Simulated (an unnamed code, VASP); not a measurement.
**Two plane-wave programs on Ti3Te2Se**

```
Ti Te Se
1.0
     3.49696    0.00000    0.00000
     0.00000    3.49696    0.00000
     0.00000    0.00000   10.47719
Ti Te Se
3 2 1
Cartesian
  3.4970 0.0000 6.8851
  0.0000 3.4970 3.6123
  1.7485 1.7485 8.4243
  3.4970 3.4970 9.7665
  1.7485 1.7485 5.5804
  1.7485 1.7485 2.4016
```

Change from the starting cell: species swapped into the AlSi3W2 type (P4mm, No. 99).

Alike in both runs: functional PBE; k mesh 10 × 10 × 4; occupations gaussian, width 0.1 eV; collinear spin.

The unnamed code relaxed the structure, and its values are those at the end. VASP's run is a single point on that final structure, the one shown.

```csv
,VASP,unnamed code
version,VASP 6.6.1,unnamed code
potentials or method,"VASP PAW PBE potentials, release 64 (Ti_sv, Te, Se), cutoff 500 eV","scalar-relativistic, plane waves, PAW"
valence electrons in the cell,54,84
```

The unnamed code gave:

| Property | Result |
| --- | --- |
| gap on the k mesh at the Fermi level (eV) | none |
| pressure (GPa) | 0.0 |
| rms of the force components (eV/Å) | 0.001 |
| net moment per atom (μB) | 0.00 |

Which values does VASP return?

gap on the k mesh at the Fermi level (eV): none; pressure (GPa): 0.0; rms of the force components (eV/Å): 0.005; net moment per atom (μB): 0.00.

A gap of «none» marks a metal or a gap that the smearing closes. The functional is the same, so the differences come from potentials, cutoffs and numerics. VASP's potentials hold 54 valence electrons a cell and the unnamed code's 84, so a difference there can come from the potentials and not from the codes. The unnamed code's warnings: seeded moment not kept.

Spin-orbit coupling is off throughout.

Time and hardware:

|  | unnamed code | VASP |
| --- | --- | --- |
| wall time | 174 s | not given |
| run on | 4 threads | 1 core |
| processor | Intel Xeon at 2.5 GHz (Skylake/Cascade Lake) | Intel Xeon 6975P-C |
| launch command | `dft run input.yaml --threads 4 --pin off --max-ram 10240MiB --backend cpu --events-out ev --progress --plain --runs-dir out` | `mpirun -np 1 vasp_std > vasp.out` |

Each run was timed once on a shared host, so it is rough. The unnamed code's time covers its whole relaxation, of 2 steps. The unnamed code was a development build. These times show the scale of the cost.
